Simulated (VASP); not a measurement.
Runs of VASP 6.6.1 on CoSi2. The structure is that of space group Fm-3m (No. 225), or close to it. The cells are those of the table. 

| cell | gap on the mesh (eV) | pressure (GPa) |
| --- | --- | --- |
| a = 3.719 Å, angles 60.0°, 3 atoms | none | (a) |
| a = 3.756 Å, angles 60.0°, 3 atoms | none | (b) |
| a = 3.830 Å, angles 60.0°, 3 atoms | none | -9.9 |
| a = 3.680 Å, angles 60.0°, 3 atoms | none | 14.0 |
| a = 3.794 Å, angles 60.0°, 3 atoms | none | -5.4 |

Alike in all rows: task single point; level PBEsol; potentials or basis VASP PAW PBE potentials, release 64 (Co, Si); no spin polarisation; k mesh 14 × 14 × 14; cutoff (eV) 520; smearing gaussian 0.1 eV.

Estimate the missing entries.

(a) 6.5; (b) 0.1.

Caveats: the PAW data sets were made with another functional, which shifts forces and pressure a little; the run has no spin polarisation; the cell stands under pressure (at least some runs); the cell stands under tension (at least some runs).

A gap of «none» marks levels without a gap at the run's occupations.

Cost: 5 timed runs behind this (PBEsol single point; inputs of 3 atoms) took 86 s to 1.7 min of wall time each (median 96 s), on one MPI rank of AMD EPYC 7R13. Launch command: `mpirun -np 1 vasp_std > vasp.out`. The hosts were shared with other jobs.
